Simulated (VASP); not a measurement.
# CaO (Fm-3m) in VASP: single point with LDA

Aim: the single point of CaO with LDA.

All numbers are computed with VASP 6.6.1; they aren't measurements. Logs are shortened: lines on timing, memory, paths and dates and some standing lists are left out, and cuts for length are marked.

### Step 1. The cell of the first run

It takes space group Fm-3m (No. 225, cubic). Conventional cell: a = 4.707 Å, b = 4.707 Å, c = 4.707 Å, α = 90.00°, β = 90.00°, γ = 90.00°. Ca (site symmetry m-3m) has 6 O at 2.35 Å within 3.1 Å. O (site symmetry m-3m) has 6 Ca at 2.35 Å within 3.1 Å.

### Step 2. Single point, LDA

The input, INCAR:

```
SYSTEM = CaO
PREC = Accurate ; ENCUT = 600
EDIFF = 1E-6 ; ISMEAR = 0
SIGMA = 0.01 ; LREAL = .FALSE.
LASPH = .TRUE. ; NELM = 120
ALGO = Normal ; ISIF = 2
LWAVE = .FALSE. ; LCHARG = .FALSE.
GGA = CA ; NBANDS = 15
GGA_COMPAT = .FALSE.
```

The input, KPOINTS:

```
regular mesh
0
G
  8 8 8
  0 0 0
```

The input, POSCAR:

```
CaO
1.0
    0.0000000000      2.3536809686      2.3536809686
    2.3536809686      0.0000000000      2.3536809686
    2.3536809686      2.3536809686      0.0000000000
Ca O
1 1
Direct
    0.0000000000      0.0000000000      0.0000000000
    0.5000000000      0.5000000000      0.5000000000
```

Potentials or basis: VASP PAW LDA potentials, release 64 (Ca_sv, O).

The run is started by

```bash
$ cat potpaw_LDA.64/Ca_sv/POTCAR potpaw_LDA.64/O/POTCAR > POTCAR
$ mpirun -np 1 vasp_std > vasp.out
```

OUTCAR:

```text
SYSTEM = CaO
   PREC = Accurate
   ENCUT = 600
   EDIFF = 1E-6
   ISMEAR = 0
   LREAL = .FALSE.
   LASPH = .TRUE.
   NELM = 120
   ISIF = 2
   GGA = CA

 ion  position               nearest neighbor table
   1  0.000  0.000  0.000-   2 2.35   2 2.35   2 2.35   2 2.35   2 2.35   2 2.35
   2  0.500  0.500  0.500-   1 2.35   1 2.35   1 2.35   1 2.35   1 2.35   1 2.35

  LATTYP: Found a face centered cubic cell.
 ALAT       =     4.7073619372

  Lattice vectors:

 A1 = (   0.0000000000,   2.3536809686,   2.3536809686)
 A2 = (   2.3536809686,   0.0000000000,   2.3536809686)
 A3 = (   2.3536809686,   2.3536809686,   0.0000000000)

Analysis of symmetry for initial positions (statically):
=====================================================================
 Subroutine PRICEL returns:
 Original cell was already a primitive cell.

 Routine SETGRP: Setting up the symmetry group for a
 face centered cubic supercell.

 Subroutine GETGRP returns: Found 48 space group operations
 (whereof 48 operations were pure point group operations)
 out of a pool of 48 trial point group operations.

The static configuration has the point symmetry O_h .

Analysis of symmetry for dynamics (positions and initial velocities):
=====================================================================
 Subroutine PRICEL returns:
 Original cell was already a primitive cell.

 Routine SETGRP: Setting up the symmetry group for a
 face centered cubic supercell.

 Subroutine GETGRP returns: Found 48 space group operations
 (whereof 48 operations were pure point group operations)
 out of a pool of 48 trial point group operations.

The dynamic configuration has the point symmetry O_h .

 Subroutine INISYM returns: Found 48 space group operations
 (whereof 48 operations are pure point group operations),
 and found     1 'primitive' translations

----------------------------------------------------------------------------------------

                                     Primitive cell

  volume of cell :      26.0779

  direct lattice vectors                    reciprocal lattice vectors
     0.000000000  2.353680969  2.353680969    -0.212433209  0.212433209  0.212433209
     2.353680969  0.000000000  2.353680969     0.212433209 -0.212433209  0.212433209
     2.353680969  2.353680969  0.000000000     0.212433209  0.212433209 -0.212433209

  length of vectors
     3.328607547  3.328607547  3.328607547     0.367945110  0.367945110  0.367945110

  position of ions in fractional coordinates (direct lattice)
     0.000000000  0.000000000  0.000000000
     0.500000000  0.500000000  0.500000000

  ion indices of the primitive-cell ions
   primitive index   ion index
                 1           1
                 2           2

----------------------------------------------------------------------------------------

 KPOINTS: regular mesh

Automatic generation of k-mesh.
 Grid dimensions read from file:
 generate k-points for:    8    8    8

 Generating k-lattice:

  Cartesian coordinates                     Fractional coordinates (reciprocal lattice)
    -0.026554151  0.026554151  0.026554151     0.125000000  0.000000000  0.000000000
     0.026554151 -0.026554151  0.026554151     0.000000000  0.125000000  0.000000000
     0.026554151  0.026554151 -0.026554151     0.000000000  0.000000000  0.125000000

  Length of vectors
     0.045993139  0.045993139  0.045993139

  Shift w.r.t. Gamma in fractional coordinates (k-lattice)
     0.000000000  0.000000000  0.000000000

 Subroutine IBZKPT returns following result:
 ===========================================

 Found     29 irreducible k-points:

 Following reciprocal coordinates:
            Coordinates               Weight
  0.000000  0.000000  0.000000      1.000000
  0.125000  0.000000  0.000000      8.000000
  0.250000  0.000000  0.000000      8.000000
  0.375000  0.000000  0.000000      8.000000
  0.500000  0.000000  0.000000      4.000000
  0.125000  0.125000  0.000000      6.000000
[... 16 lines left out ...]
  0.500000  0.250000  0.125000     48.000000
 -0.375000  0.250000  0.125000     24.000000
 [... further k-points ...]
   k-points           NKPTS =     29   k-points in BZ     NKDIM =     29   number of bands    NBANDS=     15
   number of dos      NEDOS =    301   number of ions     NIONS =      2
   total plane-waves  NPLWV =  21952
   dimension x,y,z NGX =    28 NGY =   28 NGZ =   28
   dimension x,y,z NGXF=    56 NGYF=   56 NGZF=   56
   ions per type =               1   1
   NGX,Y,Z   is equivalent  to a cutoff of  13.98, 13.98, 13.98 a.u.
   NGXF,Y,Z  is equivalent  to a cutoff of  27.97, 27.97, 27.97 a.u.
 SYSTEM =  CaO
   PREC   = accura    normal or accurate (medium, high low for compatibility)
   ISTART =      0    job   : 0-new  1-cont  2-samecut
   ICHARG =      2    charge: 1-file 2-atom 10-const
   ISPIN  =      1    spin polarized calculation?
   LNONCOLLINEAR =      F non collinear calculations
   LSORBIT =      F    spin-orbit coupling
   LASPH  =      T    aspherical Exc in radial PAW
   ENCUT  =  600.0 eV  44.10 Ry    6.64 a.u.   6.65  6.65  6.65*2*pi/ulx,y,z
   NELM   =    120;   NELMIN=  2; NELMDL= -5     # of ELM steps
   EDIFF  = 0.1E-05   stopping-criterion for ELM
   LREAL  =      F    real-space projection
[... 7 lines left out ...]
   TEBEG  =    0.0;   TEEND  =   0.0 temperature during run
   PSTRESS=    0.0 pullay stress
   NELECT =      16.0000    total number of electrons
   NUPDOWN=      -1.0000    fix difference up-down
   EMIN   =  10.00;   EMAX   =-10.00  energy-range for DOS
   EFERMI =   0.00;   METHOD = LEGACY
   ISMEAR =     0;   SIGMA  =   0.01  broadening in eV -4-tet -1-fermi 0-gaus
   EFERMI_NEDOS =   21; number of points for ismear=-14 and -15
   IALGO  =     38    algorithm
   IMIX   =      4    mixing-type and parameters
     AMIX     =   0.40;   BMIX     =  1.00
     AMIX_MAG =   1.60;   BMIX_MAG =  1.00
  volume/ion in A,a.u.               =      13.04        87.99
  Fermi-wavevector in a.u.,A,eV,Ry     =   1.391096  2.628791 26.329304  1.935149
  Thomas-Fermi vector in A             =   2.514968
   LORBIT       =      0    0 simple, 1 ext, 2 COOP (PROOUT), +10 PAW based schemes
   GGA     = CA    functional components
   LHFCALC =     F    Hartree Fock is set to
   AEXX    =    0.0000 exact exchange contribution
   IVDW    =     0    specifies the selected vdW correction
   LEPSILON=     F    determine dielectric tensor
   LRPA    =     F    only Hartree local field effects (RPA)
 non-spin polarized calculation
 Gauss-broadening in eV      SIGMA  =   0.01
  energy-cutoff  :      600.00
  volume of cell :       26.08
 maximum number of plane-waves:       893
   NGX = 13   NGY = 13   NGZ = 13

 number of electron      15.9999999 magnetization

 Free energy of the ion-electron system (eV)
  ---------------------------------------------------
  ext. energy  EPLUGINS =         0.00000000
  ---------------------------------------------------
  free energy    TOTEN  =       -14.22301287 eV

  energy without entropy =      -14.22301287  energy(sigma->0) =      -14.22301287

 E-fermi :   2.4337     XC(G=0): -11.3393

 val. band max:        2.3869121151   @ k =   0.0000   0.0000   0.0000
 cond. band min:       5.8068703169   @ k =   0.5000   0.5000   0.0000
 fundamental gap:      3.4199582018
 Fermi energy:         2.4336951159

 k-point     1 :       0.0000    0.0000    0.0000
  band No.  band energies     occupation
      1     -34.4346      2.00000
      2     -15.4270      2.00000
      3     -15.4270      2.00000
      4     -15.4270      2.00000
      5     -12.9439      2.00000
      6       2.3869      2.00000
      7       2.3869      2.00000
      8       2.3869      2.00000
      9       7.4733      0.00000
     10       8.6368      0.00000
     11       8.6368      0.00000
     12       8.6368      0.00000
     13      10.3133      0.00000
     14      10.3133      0.00000
     15      17.5689      0.00000

 k-point     2 :       0.1250    0.0000    0.0000
  band No.  band energies     occupation
      1     -34.4133      2.00000
      2     -15.7319      2.00000
      3     -15.4368      2.00000
      4     -15.4368      2.00000
      5     -12.6318      2.00000
      6       1.8153      2.00000
      7       2.1443      2.00000
      8       2.1443      2.00000
      9       8.1661      0.00000
     10       8.6040      0.00000
     11       8.9297      0.00000
     12       8.9297      0.00000
     13      10.7301      0.00000
     14      10.7301      0.00000
     15      18.2614      0.00000

 k-point     3 :       0.2500    0.0000    0.0000
  band No.  band energies     occupation
      1     -34.3614      2.00000
      2     -16.2954      2.00000
      3     -15.4604      2.00000
      4     -15.4604      2.00000
      5     -12.0481      2.00000
      6       0.7333      2.00000
      7       1.6309      2.00000
      8       1.6309      2.00000
      9       8.6958      0.00000
     10       9.6538      0.00000
     11       9.7015      0.00000
     12       9.7015      0.00000
     13      11.7256      0.00000
     14      11.7256      0.00000
     15      18.8564      0.00000

 k-point     4 :       0.3750    0.0000    0.0000
  band No.  band energies     occupation
      1     -34.3089      2.00000
      2     -16.7404      2.00000
      3     -15.4836      2.00000
      4     -15.4836      2.00000
      5     -11.5777      2.00000
      6      -0.1461      2.00000
      7       1.1899      2.00000
      8       1.1899      2.00000
      9       9.2234      0.00000
     10      10.6056      0.00000
     11      10.6056      0.00000
     12      10.8457      0.00000
     13      12.8052      0.00000
     14      12.8052      0.00000
     15      17.8683      0.00000
[... 307 lines left out ...]
 k-point    22 :       0.3750    0.2500    0.1250
  band No.  band energies     occupation
      1     -34.3236      2.00000
      2     -16.3426      2.00000
      3     -15.6358      2.00000
      4     -15.5074      2.00000
      5     -12.0049      2.00000
      6       0.4216      2.00000
      7       1.5134      2.00000
      8       1.8413      2.00000
      9       7.7127      0.00000
     10       9.8491      0.00000
     11      10.4740      0.00000
     12      10.8614      0.00000
     13      11.7115      0.00000
     14      13.0347      0.00000
     15      19.4059      0.00000

 k-point    23 :       0.5000    0.2500    0.1250
  band No.  band energies     occupation
      1     -34.2820      2.00000
      2     -16.5369      2.00000
      3     -15.7207      2.00000
      4     -15.5562      2.00000
      5     -11.8362      2.00000
      6       0.2391      2.00000
      7       1.1972      2.00000
      8       1.4872      2.00000
      9       8.2819      0.00000
     10      10.1427      0.00000
     11      11.1422      0.00000
     12      11.3381      0.00000
     13      12.7859      0.00000
     14      14.0058      0.00000
     15      17.7834      0.00000

 k-point    24 :      -0.3750    0.2500    0.1250
  band No.  band energies     occupation
      1     -34.2646      2.00000
      2     -16.6149      2.00000
      3     -15.7402      2.00000
      4     -15.5899      2.00000
      5     -11.7726      2.00000
      6       0.1844      2.00000
      7       1.1765      2.00000
      8       1.2171      2.00000
      9       9.2690      0.00000
     10       9.3392      0.00000
     11      11.4729      0.00000
     12      11.7807      0.00000
     13      13.1058      0.00000
     14      14.8224      0.00000
     15      16.8781      0.00000

 [... further k-points ...]

------------------------ aborting loop because EDIFF is reached ----------------------------------------

  FORCE on cell =-STRESS in cart. coord.  units (eV):
  Direction    XX          YY          ZZ          XY          YZ          ZX
  --------------------------------------------------------------------------------------
  -------------------------------------------------------------------------------------
  Total        0.1444871      0.1444871      0.1444871      0.0000000      0.0000000     -0.0000000
  in kB        8.8770106      8.8770106      8.8770106      0.0000000      0.0000000     -0.0000000
  external PRESSURE =       8.8770106 kB  Pullay stress =       0.0000000 kB

 VOLUME and BASIS-vectors are now :
 -----------------------------------------------------------------------------
  energy-cutoff  :      600.00
  volume of cell :       26.08
      direct lattice vectors                 reciprocal lattice vectors
     0.000000000  2.353680969  2.353680969    -0.212433209  0.212433209  0.212433209
     2.353680969  0.000000000  2.353680969     0.212433209 -0.212433209  0.212433209
     2.353680969  2.353680969  0.000000000     0.212433209  0.212433209 -0.212433209

 POSITION                                       TOTAL-FORCE (eV/Angst)
 -----------------------------------------------------------------------------------
      0.00000      0.00000      0.00000        -0.000000     -0.000000     -0.000000
      2.35368      2.35368      2.35368         0.000000      0.000000      0.000000
 -----------------------------------------------------------------------------------
    total drift:                                0.000000      0.000000      0.000000

  FREE ENERGIE OF THE ION-ELECTRON SYSTEM (eV)
  ---------------------------------------------------
  free  energy   TOTEN  =       -14.2230128660 eV

  energy  without entropy=      -14.2230128660  energy(sigma->0) =      -14.22301287
```

It took 10 s on 1 thread of Intel Xeon 8481C, shared host; peak memory 0.15 GiB.

Results:

* Free energy: -14.2230 eV
* Pressure: 0.9 GPa
* Band gap on the k mesh: 3.42 eV (least direct gap 3.78 eV)

Levels at points of the mesh, in eV from the valence-band top:
| k point | band 5 | band 6 | band 7 | band 8 | band 9 | band 10 | band 11 | band 12 |
| --- | --- | --- | --- | --- | --- | --- | --- | --- |
| (0.00, 0.00, 0.00) | -15.33 | 0.00 | 0.00 | 0.00 | 5.09 | 6.25 | 6.25 | 6.25 |
| (0.50, 0.00, 0.00) | -13.79 | -2.86 | -1.36 | -1.36 | 7.25 | 8.65 | 8.65 | 8.79 |
| (0.50, 0.50, 0.00) | -15.09 | -1.27 | -0.36 | -0.36 | 3.42 | 8.49 | 9.23 | 9.96 |
